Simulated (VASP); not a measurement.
A run of VASP 6.6.1 is set up as follows.

File INCAR:

```
SYSTEM = GeB6N8
ALGO = Normal
EDIFF = 1E-6
ENCUT = 520
GGA = PS
GGA_COMPAT = .False.
ISIF = 2
ISMEAR = -1
ISPIN = 2
ISYM = 0
IVDW = 12
LASPH = .True.
LCHARG = .False.
LORBIT = 11
LREAL = .False.
LWAVE = .False.
MAGMOM = 0 0 0 0 0 0 0.429 0.429 0.429 0.429 0.429 0 0.429 0 0.429
NBANDS = 53
NELECT = 73.0
NELM = 200
PREC = Accurate
SIGMA = 0.05
```

File KPOINTS:

```
Automatic mesh
0
Gamma
  1 1 1
  0.25 0.25 0.25
```

POSCAR

```
GeB6N8
1.0
    0.0000000000      3.6057950000      3.6057950000
    3.6057950000      0.0000000000      3.6057950000
    3.6057950000      3.6057950000      0.0000000000
B Ge N
6 1 8
Direct
    0.9991170000      0.0028690000      0.9954900000
    0.4961940000      0.4972500000      0.0111810000
    0.0022740000      0.5094940000      0.9991800000
    0.4943960000      0.0057270000      0.5153710000
    0.5141150000      0.9872360000      0.0003160000
    0.9863450000      0.5121920000      0.4958680000
    0.4791620000      0.5004450000      0.5072470000
    0.1364500000      0.1369250000      0.1191240000
    0.6124890000      0.6346850000      0.6264140000
    0.1085860000      0.1276430000      0.6180570000
    0.6190380000      0.6239640000      0.1277650000
    0.1260290000      0.6238900000      0.1276530000
    0.6331210000      0.1225430000      0.6395020000
    0.6239880000      0.1269780000      0.1193890000
    0.1129230000      0.6184010000      0.6362990000
```

Potentials or basis: VASP PAW PBE potentials, release 64 (B, Ge_d, N).

The run is started by

```bash
$ cat potpaw_PBE.64/B/POTCAR potpaw_PBE.64/Ge_d/POTCAR potpaw_PBE.64/N/POTCAR > POTCAR
$ mpirun -np 1 vasp_std > vasp.out
```

Task: Predict the dispersion energy per atom.

Result: -0.164 eV.

Task: Predict the site moments.

Result: B -0.01, -0.00 (each value once); Ge +0.01; N +0.32, +0.00, +0.28, +0.01, +0.12, +0.07 (each value once) μB.

Forces in eV/Å, atoms in the order of the input:
```
B    0.564 -0.110  1.416
B   -1.344 -1.104  0.357
B   -2.455 -0.051 -1.314
B   -0.132 -0.977 -0.071
B    1.843 -2.760  0.772
B    0.262  2.634 -0.805
Ge  -0.446  2.719  0.668
N   -2.631 -2.231  0.288
N    5.967  5.727  6.150
N    2.470  3.310  3.303
N   -6.649 -5.195  6.522
N    1.255 -0.814  0.690
N   -5.551  3.410 -8.410
N    0.973  2.476  0.140
N    5.875 -7.034 -9.704
```

Caveat: the k points lie up to 0.75 Å⁻¹ apart; the cell carries a net charge on a neutralising background, which shifts energy and pressure; the PAW data sets were made with another functional, which shifts forces and pressure a little.

Timing: the PBEsol+D3(BJ) single point behind this (15 atoms in its input) took 2.2 min (wall time) on one MPI rank of Intel Xeon 8481C. The host was shared with other jobs.
